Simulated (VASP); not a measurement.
Wanted: the native input for a VASP 6.6.1 run.

* Task: single point
* Functional: PBE
* Potentials or basis: VASP PAW PBE potentials, release 64 (Sn_d, O)
* Cutoff: 600 eV
* k mesh: 6 × 6 × 2
* Occupations: gaussian, width 0.01 eV
* Spin: no spin polarisation
* Dipole correction: no
* Further INCAR settings: ALGO = Normal; EDIFF = 1e-06; NBANDS = 28

The structure of SnO lies in POSCAR:

```
SnO
1.0
    3.2981563100      0.0000000000      0.0000000000
   -1.6490781550      2.8562871501      0.0000000000
    0.0000000000      0.0000000000      9.2163700436
Sn O
2 2
Direct
    0.3333333333      0.6666666667     -0.0066374661
    0.6666666667      0.3333333333      0.4933625339
    0.3333333333      0.6666666667      0.3816374661
    0.6666666667      0.3333333333      0.8816374661
```

One way to write it, as run:

INCAR

```
PREC     = Accurate       # precision mode
ENCUT    = 600            # plane-wave cutoff, eV
EDIFF    = 1E-6           # SCF threshold, eV
ISMEAR   = 0              # smearing method
SIGMA    = 0.01           # smearing width, eV
LREAL    = F              # projectors in reciprocal space
LASPH    = T              # aspherical terms in the spheres
NELM     = 120            # most SCF steps
ALGO     = Normal         # electronic algorithm
ISIF     = 2              # what is computed and relaxed
LWAVE    = F              # write WAVECAR
LCHARG   = F              # write CHGCAR
GGA      = PE             # functional
NBANDS   = 28             # bands
GGA_COMPAT= F
```

KPOINTS

```
regular mesh
0
Gamma
  6 6 2
```

Potentials or basis: VASP PAW PBE potentials, release 64 (Sn_d, O).

Launch:

```bash
$ cat potpaw_PBE.64/Sn_d/POTCAR potpaw_PBE.64/O/POTCAR > POTCAR
$ mpirun -np 1 vasp_std > vasp.out
```

It gave:

| Item | Value |
| --- | --- |
| Pressure | 3.3 GPa |
| Largest force | 0.504 eV/Å |
| Band gap on the k mesh | 1.39 eV (least direct gap 1.66 eV) |

Caveat: the cell stands under pressure; the structure was generated, so it needn't be the stable form of SnO; spin-orbit coupling is left out, which moves the levels of the heavy elements.

It took 2 min on 1 thread of Intel Xeon 8481C, on a shared host, peak memory 0.25 GiB.
